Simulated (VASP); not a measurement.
# Si3Ge13 (Cm) in VASP: notebook

Runs on Si3Ge13. Level: PBEsol. Tasks: single point.

Program: VASP 6.6.1. These are calculated values, not measurements. Logs are shortened: lines on timing, memory, paths and dates and some standing lists are left out, and cuts for length are marked.

### Step 1. The cell of the first run

The structure is monoclinic, space group Cm (No. 8). The conventional cell has a = 13.714 Å, b = 7.920 Å, c = 6.537 Å, α = 90.00°, β = 90.01°, γ = 90.00°. Within 3.2 Å of Si (site symmetry m) lie 4 Ge at 2.39 to 2.41 Å. Si (site symmetry m) has 1 Si at 2.36 Å and 3 Ge at 2.42 Å within 3.1 Å. Si (site symmetry m) has 1 Si at 2.36 Å and 3 Ge at 2.41 to 2.42 Å within 3.1 Å. Within 3.2 Å of Ge (site symmetry 1) lie 1 Si at 2.41 Å and 3 Ge at 2.45 to 2.47 Å. Ge (site symmetry 1) has 4 Ge at 2.44 to 2.47 Å within 3.2 Å. Within 3.2 Å of Ge (site symmetry m) lie 1 Si at 2.42 Å and 3 Ge at 2.44 Å. Ge (site symmetry m) has 4 Ge at 2.43 to 2.46 Å within 3.2 Å. Ge (site symmetry m) has 1 Si at 2.41 Å and 3 Ge at 2.44 Å within 3.2 Å.

### Step 2. Single point, PBEsol

INCAR

```
SYSTEM = Si3Ge13
PREC = Accurate ; ENCUT = 520
EDIFF = 1E-7 ; ISMEAR = 0
SIGMA = 0.1 ; LREAL = Auto
LASPH = .TRUE. ; NELM = 60
ALGO = Normal ; ISIF = 2
LWAVE = .FALSE. ; LCHARG = .TRUE.
GGA = PS ; LELF = .TRUE.
LVHAR = .TRUE. ; NBANDS = 111
```

KPOINTS

```
regular mesh
0
G
  2 2 2
  0 0 0
```

POSCAR

```
Si3Ge13
1.0
   -0.0002519760     -0.0001454784     -6.5365735318
   -3.9585632011     -6.8580450801     -0.0003052699
   -3.9599596591      6.8588513255      0.0000000000
Si Ge
3 13
Direct
    0.9385548085      0.1669387640      0.8334693820
    0.9389369238      0.1624049061      0.3312024531
    0.0601464167      0.8378238800      0.1689119400
    0.9380437221      0.6687350967      0.8378688083
    0.9380437221      0.6687350967      0.3308662884
    0.4379092866      0.3319550768      0.1662030914
    0.4379092866      0.3319550768      0.6657519853
    0.4296387567      0.8350067872      0.1675033936
    0.4374874566      0.8345986472      0.6672993236
    0.5696066476      0.1670230782      0.8335115391
    0.5691076389      0.1654050810      0.3327025405
    0.5612128022      0.6671680082      0.8347419387
    0.5612128022      0.6671680082      0.3324260695
    0.0605795921      0.3286559720      0.1644739323
    0.0605795921      0.3286559720      0.6641820397
    0.0610305452      0.8377705491      0.6688852745
```

Potentials or basis: VASP PAW PBE potentials, release 64 (Si, Ge_d).

The run is started by

```bash
$ cat potpaw_PBE.64/Si/POTCAR potpaw_PBE.64/Ge_d/POTCAR > POTCAR
$ mpirun -np 1 vasp_std > vasp.out
```

OUTCAR:

```text
SYSTEM = Si3Ge13
   PREC = Accurate
   ENCUT = 520
   EDIFF = 1E-7
   ISMEAR = 0
   LREAL = Auto
   LASPH = .TRUE.
   NELM = 60
   ISIF = 2
   GGA = PS

 ion  position               nearest neighbor table
   1  0.939  0.167  0.833-  16 2.39  14 2.41  15 2.41  10 2.41
   2  0.939  0.162  0.331-   3 2.36  11 2.42  15 2.42  14 2.42
   3  0.060  0.838  0.169-   2 2.36   4 2.41   5 2.41   8 2.42
   4  0.938  0.669  0.838-   3 2.41  16 2.45  12 2.46  15 2.47
   5  0.938  0.669  0.331-   3 2.41  16 2.45  13 2.46  14 2.47
   6  0.438  0.332  0.166-  13 2.44  10 2.44  11 2.44  14 2.47
[... 8 lines left out ...]
  15  0.061  0.329  0.664-   1 2.41   2 2.42   4 2.47   7 2.47
  16  0.061  0.838  0.669-   1 2.39   5 2.45   4 2.45   9 2.46

  LATTYP: Found a base centered monoclinic cell.
 ALAT       =    13.7144776830
 B/A-ratio  =     0.5774860335
 C/A-ratio  =     0.4766184823
 COS(beta)  =    -0.0000890300

  Lattice vectors:

 A1 = (   3.9585632011,   6.8580450801,   0.0003052699)
 A2 = (   7.9185228602,  -0.0008062454,   0.0003052699)
 A3 = (  -0.0002519760,  -0.0001454784,  -6.5365735318)

Analysis of symmetry for initial positions (statically):
=====================================================================
 Subroutine PRICEL returns:
 Original cell was already a primitive cell.

 Routine SETGRP: Setting up the symmetry group for a
 base centered monoclinic supercell.

 Subroutine GETGRP returns: Found  2 space group operations
 (whereof  1 operations were pure point group operations)
 out of a pool of  4 trial point group operations.

The static configuration has the point symmetry C_1 .
 The point group associated with its full space group is C_1h.

Analysis of symmetry for dynamics (positions and initial velocities):
=====================================================================
 Subroutine PRICEL returns:
 Original cell was already a primitive cell.

 Routine SETGRP: Setting up the symmetry group for a
 base centered monoclinic supercell.

 Subroutine GETGRP returns: Found  2 space group operations
 (whereof  1 operations were pure point group operations)
 out of a pool of  4 trial point group operations.

The dynamic configuration has the point symmetry C_1 .
 The point group associated with its full space group is C_1h.

 Subroutine INISYM returns: Found  2 space group operations
 (whereof  1 operations are pure point group operations),
 and found     1 'primitive' translations

----------------------------------------------------------------------------------------

                                     Primitive cell

  volume of cell :     354.9933

  direct lattice vectors                    reciprocal lattice vectors
    -0.000251976 -0.000145478 -6.536573532     0.000005898  0.000003405 -0.152985352
    -3.958563201 -6.858045080 -0.000305270    -0.126293604 -0.072915646  0.000006491
    -3.959959659  6.858851325  0.000000000    -0.126278758  0.072889933  0.000003246

  length of vectors
     6.536573538  7.918522907  7.919919318     0.152985352  0.145831293  0.145805580

  position of ions in fractional coordinates (direct lattice)
     0.938554809  0.166938764  0.833469382
     0.938936924  0.162404906  0.331202453
     0.060146417  0.837823880  0.168911940
     0.938043722  0.668735097  0.837868808
     0.938043722  0.668735097  0.330866288
     0.437909287  0.331955077  0.166203091
[... 8 lines left out ...]
     0.060579592  0.328655972  0.664182040
     0.061030545  0.837770549  0.668885274

  ion indices of the primitive-cell ions
   primitive index   ion index
                 1           1
                 2           2
                 3           3
                 4           4
                 5           5
                 6           6
[... 8 lines left out ...]
                15          15
                16          16

----------------------------------------------------------------------------------------

 KPOINTS: regular mesh

Automatic generation of k-mesh.
 Grid dimensions read from file:
 generate k-points for:    2    2    2

 Generating k-lattice:

  Cartesian coordinates                     Fractional coordinates (reciprocal lattice)
     0.000002949  0.000001703 -0.076492676     0.500000000 -0.000000000  0.000000000
    -0.063146802 -0.036457823  0.000003246     0.000000000  0.500000000 -0.000000000
    -0.063139379  0.036444966  0.000001623    -0.000000000 -0.000000000  0.500000000

  Length of vectors
     0.076492676  0.072915646  0.072902790

  Shift w.r.t. Gamma in fractional coordinates (k-lattice)
     0.000000000  0.000000000  0.000000000

 Subroutine IBZKPT returns following result:
 ===========================================

 Found      6 irreducible k-points:

 Following reciprocal coordinates:
            Coordinates               Weight
  0.000000  0.000000  0.000000      1.000000
  0.500000  0.000000 -0.000000      1.000000
  0.000000  0.500000 -0.000000      1.000000
  0.500000  0.500000  0.000000      1.000000
 -0.000000  0.000000  0.500000      2.000000
  0.500000 -0.000000  0.500000      2.000000
   k-points           NKPTS =      6   k-points in BZ     NKDIM =      6   number of bands    NBANDS=    111
   number of dos      NEDOS =    301   number of ions     NIONS =     16
   total plane-waves  NPLWV = 180000
   dimension x,y,z NGX =    50 NGY =   60 NGZ =   60
   dimension x,y,z NGXF=   100 NGYF=  120 NGZF=  120
   ions per type =               3  13
   NGX,Y,Z   is equivalent  to a cutoff of  12.72, 12.60, 12.59 a.u.
   NGXF,Y,Z  is equivalent  to a cutoff of  25.43, 25.19, 25.19 a.u.
 SYSTEM =  Si3Ge13
   PREC   = accura    normal or accurate (medium, high low for compatibility)
   ISTART =      0    job   : 0-new  1-cont  2-samecut
   ICHARG =      2    charge: 1-file 2-atom 10-const
   ISPIN  =      1    spin polarized calculation?
   LNONCOLLINEAR =      F non collinear calculations
   LSORBIT =      F    spin-orbit coupling
   LASPH  =      T    aspherical Exc in radial PAW
   ENCUT  =  520.0 eV  38.22 Ry    6.18 a.u.  12.15 14.72 14.73*2*pi/ulx,y,z
   NELM   =     60;   NELMIN=  2; NELMDL= -5     # of ELM steps
   EDIFF  = 0.1E-06   stopping-criterion for ELM
   LREAL  =      T    real-space projection
   EDIFFG = 0.1E-05   stopping-criterion for IOM
   NSW    =      0    number of steps for IOM
   IBRION =     -1    ionic relax: 0-MD 1-quasi-New 2-CG
   NFREE  =      0    steps in history (QN), initial steepest desc. (CG)
   ISIF   =      2    stress and relaxation
   ISYM   =      2    0-nonsym 1-usesym 2-fastsym
   POTIM  = 0.5000    time-step for ionic-motion
   TEBEG  =    0.0;   TEEND  =   0.0 temperature during run
   PSTRESS=    0.0 pullay stress
   NELECT =     194.0000    total number of electrons
   NUPDOWN=      -1.0000    fix difference up-down
   EMIN   =  10.00;   EMAX   =-10.00  energy-range for DOS
   EFERMI =   0.00;   METHOD = LEGACY
   ISMEAR =     0;   SIGMA  =   0.10  broadening in eV -4-tet -1-fermi 0-gaus
   EFERMI_NEDOS =   21; number of points for ismear=-14 and -15
   IALGO  =     38    algorithm
   IMIX   =      4    mixing-type and parameters
     AMIX     =   0.40;   BMIX     =  1.00
     AMIX_MAG =   1.60;   BMIX_MAG =  1.00
  volume/ion in A,a.u.               =      22.19       149.73
  Fermi-wavevector in a.u.,A,eV,Ry     =   1.338450  2.529303 24.374120  1.791447
  Thomas-Fermi vector in A             =   2.466919
   LORBIT       =      0    0 simple, 1 ext, 2 COOP (PROOUT), +10 PAW based schemes
   GGA     = PS    functional components
   LHFCALC =     F    Hartree Fock is set to
   AEXX    =    0.0000 exact exchange contribution
   IVDW    =     0    specifies the selected vdW correction
   LEPSILON=     F    determine dielectric tensor
   LRPA    =     F    only Hartree local field effects (RPA)
 non-spin polarized calculation
 Gauss-broadening in eV      SIGMA  =   0.10
  energy-cutoff  :      520.00
  volume of cell :      354.99
 maximum number of plane-waves:      9588
 NGX is ok and might be reduce to    50
   NGX = 25   NGY = 29   NGZ = 29

 number of electron     194.0000107 magnetization

 Free energy of the ion-electron system (eV)
  ---------------------------------------------------
  ext. energy  EPLUGINS =         0.00000000
  ---------------------------------------------------
  free energy    TOTEN  =       -80.20715727 eV

  energy without entropy =      -80.18924733  energy(sigma->0) =      -80.19820230

 E-fermi :   5.2085     XC(G=0): -10.0126

 val. band max:        5.2077900272   @ k =   0.0000   0.0000   0.0000
 cond. band min:       5.3529799874   @ k =   0.0000   0.0000   0.0000
 fundamental gap:      0.1451899601
 Fermi energy:         5.2085166007

 k-point     1 :       0.0000    0.0000    0.0000
  band No.  band energies     occupation
      1     -19.7033      2.00000
      2     -19.6999      2.00000
      3     -19.6969      2.00000
      4     -19.6868      2.00000
      5     -19.6637      2.00000
      6     -19.6605      2.00000
[... 101 lines left out ...]
    108       7.7993      0.00000
    109       8.4134      0.00000

 k-point     2 :       0.5000    0.0000   -0.0000
  band No.  band energies     occupation
      1     -19.6955      2.00000
      2     -19.6868      2.00000
      3     -19.6849      2.00000
      4     -19.6746      2.00000
      5     -19.6603      2.00000
      6     -19.6568      2.00000
[... 101 lines left out ...]
    108       6.9227      0.00000
    109       7.1529      0.00000

 k-point     3 :       0.0000    0.5000   -0.0000
  band No.  band energies     occupation
      1     -19.7044      2.00000
      2     -19.7004      2.00000
      3     -19.6980      2.00000
      4     -19.6876      2.00000
      5     -19.6693      2.00000
      6     -19.6653      2.00000
[... 101 lines left out ...]
    108       8.6295      0.00000
    109       8.6704      0.00000

 k-point     4 :       0.5000    0.5000    0.0000
  band No.  band energies     occupation
      1     -19.6965      2.00000
      2     -19.6869      2.00000
      3     -19.6853      2.00000
      4     -19.6769      2.00000
      5     -19.6710      2.00000
      6     -19.6631      2.00000
[... 101 lines left out ...]
    108       8.6333      0.00000
    109       8.8288      0.00000

 k-point     5 :      -0.0000    0.0000    0.5000
  band No.  band energies     occupation
      1     -19.7050      2.00000
      2     -19.7004      2.00000
      3     -19.6967      2.00000
      4     -19.6874      2.00000
      5     -19.6707      2.00000
      6     -19.6672      2.00000
[... 101 lines left out ...]
    108       8.6658      0.00000
    109       8.6989      0.00000

 k-point     6 :       0.5000   -0.0000    0.5000
  band No.  band energies     occupation
      1     -19.6970      2.00000
      2     -19.6870      2.00000
      3     -19.6841      2.00000
      4     -19.6778      2.00000
      5     -19.6692      2.00000
      6     -19.6658      2.00000
[... 101 lines left out ...]
    108       8.6774      0.00000
    109       8.7680      0.00000
 [bands above 109 left out]

------------------------ aborting loop because EDIFF is reached ----------------------------------------

  FORCE on cell =-STRESS in cart. coord.  units (eV):
  Direction    XX          YY          ZZ          XY          YZ          ZX
  --------------------------------------------------------------------------------------
  -------------------------------------------------------------------------------------
  Total        2.7876514      2.7904992     -3.8307800     -0.0024663     -0.0129556     -0.0224396
  in kB       12.5813969     12.5942500    -17.2893081     -0.0111311     -0.0584718     -0.1012759
  external PRESSURE =       2.6287796 kB  Pullay stress =       0.0000000 kB

 VOLUME and BASIS-vectors are now :
 -----------------------------------------------------------------------------
  energy-cutoff  :      520.00
  volume of cell :      354.99
      direct lattice vectors                 reciprocal lattice vectors
    -0.000251976 -0.000145478 -6.536573532     0.000005898  0.000003405 -0.152985352
    -3.958563201 -6.858045080 -0.000305270    -0.126293604 -0.072915646  0.000006491
    -3.959959659  6.858851325  0.000000000    -0.126278758  0.072889933  0.000003246

 POSITION                                       TOTAL-FORCE (eV/Angst)
 -----------------------------------------------------------------------------------
     -3.96158      4.57163     -6.13498         0.008105      0.004680     -0.022529
     -1.95468      1.15775     -6.13748         0.011336      0.006545     -0.021870
     -3.98548     -4.58730     -0.39341         0.010541      0.006086      0.014138
     -5.96539      1.16047     -6.13180        -0.010732      0.002271     -0.039491
     -3.95768     -2.31699     -6.13180        -0.003400     -0.010430     -0.039491
     -1.97233     -1.13666     -2.86253        -0.036380     -0.002285     -0.005622
[... 8 lines left out ...]
     -3.93115      2.30158     -0.39608        -0.005281      0.012862      0.027461
     -5.96514     -1.15769     -0.39919        -0.014987     -0.008653      0.031261
 -----------------------------------------------------------------------------------
    total drift:                                0.000074     -0.000024     -0.001830

  FREE ENERGIE OF THE ION-ELECTRON SYSTEM (eV)
  ---------------------------------------------------
  free  energy   TOTEN  =       -80.2071572697 eV

  energy  without entropy=      -80.1892473306  energy(sigma->0) =      -80.19820230
```

It took 8 min on 1 thread of Intel Xeon Platinum 8488C (Sapphire Rapids), shared host; peak memory 0.5 GiB.

Results:

```
Free energy   : -80.2072 eV
Pressure      : 0.3 GPa
Largest force : 0.044 eV/Å
```

Forces in eV/Å, atoms in the order of the input:
```
Si   0.008  0.005 -0.023
Si   0.011  0.007 -0.022
Si   0.011  0.006  0.014
Ge  -0.011  0.002 -0.039
Ge  -0.003 -0.010 -0.039
Ge  -0.036 -0.002 -0.006
Ge  -0.020 -0.030 -0.006
Ge   0.007  0.004  0.015
Ge   0.030  0.017 -0.019
Ge  -0.005 -0.003  0.001
Ge  -0.028 -0.016 -0.014
Ge   0.035 -0.004  0.026
Ge   0.014  0.033  0.026
Ge   0.008 -0.011  0.027
Ge  -0.005  0.013  0.027
Ge  -0.015 -0.009  0.031
```

Levels at points of the mesh, in eV from the Fermi level:
```tsv
k point	band 95	band 96	band 97	band 98	band 99	band 100
(0.00, 0.00, 0.00)	-0.32	-0.10	-0.01	0.00	0.14	0.29
(0.50, 0.00, 0.00)	-1.12	-0.86	-0.85	0.19	0.31	0.32
(0.00, 0.50, 0.00)	-1.45	-0.98	-0.90	0.75	0.85	1.61
(0.50, 0.50, 0.00)	-1.96	-1.84	-1.81	1.02	1.15	1.27
(0.00, 0.00, 0.50)	-1.45	-0.98	-0.90	0.75	0.83	1.61
(0.50, 0.00, 0.50)	-1.96	-1.83	-1.82	0.98	1.13	1.25
```

Caveat: the k points lie up to 0.48 Å⁻¹ apart; the PAW data sets were made with another functional, which shifts forces and pressure a little.

### Step 3. Single point, PBEsol

INCAR

```
SYSTEM = Si3Ge13
PREC = Accurate
ENCUT = 520
EDIFF = 1E-6
ISMEAR = 0
SIGMA = 0.1
LREAL = Auto
LASPH = .True.
NELM = 80
ALGO = Normal
ISIF = 2
LWAVE = .False.
LCHARG = .True.
GGA = PS
LELF = .True.
LVHAR = .True.
NBANDS = 111
```

KPOINTS

```
Automatic mesh
0
Gamma
  4 3 3
  0 0 0
```

POSCAR

```
Si3Ge13
1.0
    0.0000000000      0.0000000000     -6.5375442900
   -3.9601299900     -6.8591463400      0.0000000000
   -3.9601299900      6.8591463400      0.0000000000
Si Ge
3 13
Direct
    0.9370987500      0.1666666600      0.8333333300
    0.9370987500      0.1666666600      0.3333333300
    0.0629012500      0.8333333400      0.1666666700
    0.9370987500      0.6666666600      0.8333333300
    0.9370987500      0.6666666600      0.3333333300
    0.4370987500      0.3333333400      0.1666666700
    0.4370987500      0.3333333400      0.6666666700
    0.4370987500      0.8333333400      0.1666666700
    0.4370987500      0.8333333400      0.6666666700
    0.5629012500      0.1666666600      0.8333333300
    0.5629012500      0.1666666600      0.3333333300
    0.5629012500      0.6666666600      0.8333333300
    0.5629012500      0.6666666600      0.3333333300
    0.0629012500      0.3333333400      0.1666666700
    0.0629012500      0.3333333400      0.6666666700
    0.0629012500      0.8333333400      0.6666666700
```

Potentials or basis: VASP PAW PBE potentials, release 64 (Si, Ge_d).

The run is started by

```bash
$ cat potpaw_PBE.64/Si/POTCAR potpaw_PBE.64/Ge_d/POTCAR > POTCAR
$ mpirun -np 1 vasp_std > vasp.out
```

It took 16 min on 1 thread of Intel Xeon Platinum 8488C (Sapphire Rapids), shared host; peak memory 0.63 GiB.

It converged, with:

```
Free energy   : -80.8603 eV
Pressure      : 0.0 GPa
Largest force : 0.480 eV/Å
```

Forces on the atoms (eV/Å):
```
Si   0.009  0.005 -0.016
Si   0.319  0.184 -0.137
Si  -0.309 -0.178  0.143
Ge  -0.353  0.193 -0.116
Ge  -0.009 -0.402 -0.116
Ge  -0.003  0.001 -0.004
Ge  -0.001 -0.003 -0.004
Ge  -0.001  0.000  0.396
Ge   0.003  0.001 -0.005
Ge  -0.002 -0.001 -0.398
Ge  -0.002 -0.001 -0.396
Ge   0.003  0.001  0.006
Ge   0.002  0.002  0.006
Ge   0.356  0.190  0.259
Ge   0.343  0.213  0.259
Ge  -0.355 -0.205  0.123
```

Stress tensor (GPa, compression positive):
```
 0.18  0.01 -0.01
 0.01  0.17 -0.01
-0.01 -0.01 -0.41
```

Levels at points of the mesh, in eV from the Fermi level:
```
           k point  band 93  band 94  band 95  band 96  band 97  band 98  band 99  band 100  band 101  band 102
(0.00, 0.00, 0.00)    -1.57    -1.53    -0.30    -0.10    -0.01     0.00     0.26      0.31      0.40      0.56
(0.50, 0.00, 0.00)    -2.52    -1.04    -1.04    -0.93    -0.93     0.30     0.37      0.37      0.40      0.47
```

Caveat: the PAW data sets were made with another functional, which shifts forces and pressure a little.
